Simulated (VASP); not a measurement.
Wanted: the native input for a VASP 6.6.1 run.

```
Task                   : single point
Functional             : PBEsol
Potentials or basis    : VASP PAW PBE potentials, release 64 (Sr_sv, Ti_sv, O)
Cutoff                 : 520 eV
k mesh                 : 6 × 6 × 6
Occupations            : gaussian, width 0.1 eV
Spin                   : collinear spin
Starting moments       : [0.0, 0.0, 1.0, 1.0, 0.0, 0.0, 0.0, 0.0, 0.0, 0.0] μB
Dipole correction      : no
Further INCAR settings : ALGO = Normal; EDIFF = 1e-06; NBANDS = 55
```

The structure of SrTiO3 lies in POSCAR:

```
SrTiO3
1.0
   -2.7555000000      2.7555000000      3.8980000000
    2.7555000000     -2.7555000000      3.8980000000
    2.7555000000      2.7555000000     -3.8980000000
Sr Ti O
2 2 6
Direct
    0.7500000000      0.2500000000      0.5000000000
    0.2500000000      0.7500000000      0.5000000000
    0.0000000000      0.0000000000      0.0000000000
    0.5000000000      0.5000000000      0.0000000000
    0.2500000000      0.2500000000      0.0000000000
    0.7500000000      0.7500000000      0.0000000000
    0.7451000000      0.2451000000      0.9902000000
    0.2451000000      0.2549000000      0.5000000000
    0.2549000000      0.7549000000      0.0098000000
    0.7549000000      0.7451000000      0.5000000000
```

These files were run (other wordings do the same):

INCAR

```
SYSTEM = SrTiO3
ALGO = Normal ; EDIFF = 1E-6
ENCUT = 520 ; GGA = PS
ISIF = 2 ; ISMEAR = 0
ISPIN = 2 ; LASPH = .TRUE.
LCHARG = .FALSE. ; LMAXMIX = 4
LORBIT = 11 ; LREAL = .FALSE.
LWAVE = .FALSE. ; MAGMOM = 0 0 1 1 0 0 0 0 0 0
NBANDS = 55 ; NELM = 150
PREC = Accurate ; SIGMA = 0.1
```

KPOINTS

```
k-points
0
G
  6 6 6
  0 0 0
```

Potentials or basis: VASP PAW PBE potentials, release 64 (Sr_sv, Ti_sv, O).

The run is started by

```console
$ cat potpaw_PBE.64/Sr_sv/POTCAR potpaw_PBE.64/Ti_sv/POTCAR potpaw_PBE.64/O/POTCAR > POTCAR
$ mpirun -np 1 vasp_std > vasp.out
```

Results of the run:

```
Pressure                                              : -0.2 GPa
Largest force                                         : 0.013 eV/Å
Band gap on the k mesh                                : 1.82 eV
Net moment                                            : 0.00 μB per cell
Valence electrons inside the program's atomic spheres : Sr 7.97; Ti 10.35; O 5.03
```

Caveat: the PAW data sets were made with another functional, which shifts forces and pressure a little.

Wall time 11 min on 1 thread of Intel Xeon 8481C, with other jobs on the host, peak memory 0.51 GiB.
